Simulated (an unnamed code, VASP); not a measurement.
## CdS: VASP beside the unnamed code

```
Cd S
1.0
     4.19495    0.00000    0.00000
     0.00000    6.83584    0.00000
     0.00000    0.00000   37.00865
Cd S
14 14
Cartesian
  2.0975 -0.3067 7.4945
  4.1950 3.5347 8.0988
  4.1950 0.0234 10.6586
  2.0975 3.4615 11.8142
  2.0975 0.0081 14.2598
  4.1950 3.4280 15.4706
  4.1950 0.0033 17.8936
  2.0975 3.4212 19.1150
  2.0975 0.0101 21.5380
  4.1950 3.4260 22.7488
  4.1950 0.0436 25.1945
  2.0975 3.4414 26.3500
  2.0975 0.1168 28.9098
  4.1950 3.1112 29.5141
  2.0975 4.1857 6.8310
  4.1950 0.8969 8.2129
  4.1950 4.2958 10.5945
  2.0975 0.8842 11.8464
  2.0975 4.2746 14.2525
  4.1950 0.8548 15.4717
  4.1950 4.2668 17.8978
  2.0975 0.8489 19.1108
  2.0975 4.2727 21.5370
  4.1950 0.8567 22.7562
  4.1950 4.3022 25.1622
  2.0975 0.8779 26.4142
  2.0975 4.3148 28.7957
  4.1950 0.7678 30.1776
```

Alike in both runs: functional PBE; k mesh 4 × 3 × 1; occupations gaussian, width 0.03 eV; no spin polarisation.

The unnamed code relaxed the structure, and its values are those at the end. VASP's run is a single point on that final structure, the one shown.

|  | VASP | unnamed code |
| --- | --- | --- |
| version | VASP 6.6.1 | unnamed code |
| potentials or method | VASP PAW PBE potentials, release 64 (Cd, S), cutoff 400 eV | scalar-relativistic, plane waves, PAW |
| valence electrons in the cell | 252 | 364 |

The unnamed code gave:

```
gap on the k mesh at the Fermi level (eV) : 1.20
least direct gap on the mesh (eV)         : 1.20
rms of the force components (eV/Å)        : 0.016
```

**Question.** What did VASP give for the same quantities?

**Answer.** gap on the k mesh at the Fermi level (eV): 1.20; least direct gap on the mesh (eV): 1.20; rms of the force components (eV/Å): 0.017.

The functional is the same, so the differences come from potentials, cutoffs and numerics. VASP's potentials hold 252 valence electrons a cell and the unnamed code's 364, so a difference there can come from the potentials and not from the codes. The unnamed code's warnings: vacuum density over bound.

How long it took:

- unnamed code: 18 s of wall time on 1 NVIDIA H100 GPU, with 2 threads of an AMD EPYC 7R13 (Zen 3).

Each run was timed once on a shared host, so it is rough. The unnamed code's time covers its whole relaxation, of 5 steps. The unnamed code was a development build.
